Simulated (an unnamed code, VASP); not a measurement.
# Two plane-wave programs on Al2Ru

The input POSCAR:

```
Al2Ru
1.0
    0.0529171655      3.9973273993      4.2901603360
    2.4116476635      0.0228694021      4.2977297097
    2.3629294666      3.9769337790      0.0468751789
Al Ru
4 2
Direct
    0.0890265550      0.4259200438      0.0860103818
    0.4478321140      0.0624033042      0.3702542786
    0.1895570851      0.8171346838      0.1546400665
    0.7781889778      0.1697987011      0.8929503318
    0.7401826596      0.7465081934      0.7642399612
    0.5098601743      0.4707150283      0.4832243085
```

INCAR.step1

```
  PREC = Accurate
  ENCUT = 520
  ISMEAR = 0
  SIGMA = 0.01
  LREAL = False
  LASPH = True
  NELM = 60
  NBANDS = 29
  GGA = PE
  ALGO = Normal
  EDIFF = 1E-4
  LWAVE = True
  LCHARG = False
```

Contents of INCAR.step2:

```
  PREC = Accurate
  ENCUT = 520
  EDIFF = 1E-6
  ISMEAR = 0
  SIGMA = 0.01
  LREAL = False
  LASPH = True
  NELM = 60
  ALGO = Normal
  ISIF = 2
  LWAVE = False
  LCHARG = False
  METAGGA = R2SCAN
  LMIXTAU = True
  NBANDS = 29
  ISTART = 1
```

The input KPOINTS:

```
regular mesh
0
Gamma
  4 4 4
```

Input for the unnamed code:

```yaml
crystal:
  lattice:
    - [0.0529171655, 3.9973273993, 4.290160336]
    - [2.4116476635, 0.0228694021, 4.2977297097]
    - [2.3629294666, 3.976933779, 0.0468751789]
  atoms:
    - { symbol: Al, position: [0.089026555, 0.4259200438, 0.0860103818] }
    - { symbol: Al, position: [0.447832114, 0.0624033042, 0.3702542786] }
    - { symbol: Al, position: [0.1895570851, 0.8171346838, 0.1546400665] }
    - { symbol: Al, position: [0.7781889778, 0.1697987011, 0.8929503318] }
    - { symbol: Ru, position: [0.7401826596, 0.7465081934, 0.7642399612] }
    - { symbol: Ru, position: [0.5098601743, 0.4707150283, 0.4832243085] }
basis:
  ecutwfc: 500
kpoints:
  mp_grid: { grid: [4, 4, 4] }
hamiltonian:
  xc: r2scan
scf:
  occupations: { method: gaussian, width: 0.01 }
output:
  forces: true
  stress: true
  eigenvalues: true
```

Change from the starting cell: kmesh displaced: [4, 4, 4] Gamma-centred.

Alike in both runs: task single point; functional r2SCAN; k mesh 4 × 4 × 4; occupations gaussian, width 0.01 eV; no spin polarisation.

|  | VASP | unnamed code |
| --- | --- | --- |
| version | VASP 6.6.1 | unnamed code |
| potentials or method | VASP PAW PBE potentials, release 64 (Al, Ru_pv), cutoff 520 eV | scalar-relativistic, plane waves, PAW |
| valence electrons in the cell | 40 | 44 |

The unnamed code gave:

- gap on the k mesh at the Fermi level (eV): 0.14
- least direct gap on the mesh (eV): 1.02
- pressure (GPa): 11.8
- traceless stress, the component that is largest in VASP (GPa): 11.01
- rms of the force components (eV/Å): 2.297

Estimate VASP's values.

gap on the k mesh at the Fermi level (eV): 0.15; least direct gap on the mesh (eV): 1.02; pressure (GPa): 11.7; traceless stress, the component that is largest in VASP (GPa): 11.04; rms of the force components (eV/Å): 2.300.

VASP's potentials were made for PBE, not for r2SCAN. Atom by atom the forces differ by 0.009 eV/Å (rms over components). The functional is the same, so the differences come from potentials, cutoffs and numerics. VASP's potentials hold 40 valence electrons a cell and the unnamed code's 44, so a difference there can come from the potentials and not from the codes.

The k mesh is coarse, so the values compare programs but aren't converged.

Cost of the runs:

- unnamed code: 21 s of wall time on 1 thread of an Arm Neoverse V2, started by `dft run input.yaml --threads 1 --pin off --max-ram 2560MiB --backend cpu --events-out ev --progress --plain --runs-dir out`.

Each run was timed once on a host shared with other jobs, which can slow it. A time includes anything else that the run computed. The unnamed code was a development build.
